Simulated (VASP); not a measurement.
Here is a VASP 6.6.1 calculation.

Contents of INCAR:

```
SYSTEM = CsBr
ALGO     = Normal         ! electronic algorithm
EDIFF    = 1E-6           ! SCF threshold, eV
ENCUT    = 500            ! plane-wave cutoff, eV
GGA      = PS             ! functional
GGA_COMPAT= .FALSE.      
ISIF     = 2              ! what is computed and relaxed
ISMEAR   = 0              ! smearing method
LASPH    = .TRUE.         ! aspherical terms in the spheres
LCHARG   = .FALSE.        ! write CHGCAR
LREAL    = .FALSE.        ! projectors in reciprocal space
LWAVE    = .FALSE.        ! write WAVECAR
NBANDS   = 15             ! bands
NELM     = 120            ! most SCF steps
PREC     = Accurate       ! precision mode
SIGMA    = 0.02           ! smearing width, eV
```

The input KPOINTS:

```
k-points
0
G
  6 6 6
  0 0 0
```

POSCAR

```
CsBr
1.0
    0.0000000000      3.5982703492      3.5982703492
    3.5982703492      0.0000000000      3.5982703492
    3.5982703492      3.5982703492      0.0000000000
Cs Br
1 1
Direct
    0.0000000000      0.0000000000      0.0000000000
    0.5000000000      0.5000000000      0.5000000000
```

Potentials or basis: VASP PAW PBE potentials, release 64 (Cs_sv, Br).

Run with:

```bash
$ cat potpaw_PBE.64/Cs_sv/POTCAR potpaw_PBE.64/Br/POTCAR > POTCAR
$ mpirun -np 1 vasp_std > vasp.out
```

(1) What does it give for the pressure?

(2) What does it give for the band gap on the k mesh?

## Answers

(1) 0.0 GPa.

(2) 4.32 eV, direct.

Caveat: the PAW data sets were made with another functional, which shifts forces and pressure a little; spin-orbit coupling is left out, which moves the levels of the heavy elements.

Cost: the PBEsol single point behind this (2 atoms in its input) needed 25 s of wall time on one MPI rank of Intel Xeon Platinum 8259CL (Skylake/Cascade Lake). The host was shared, so the time is rough.
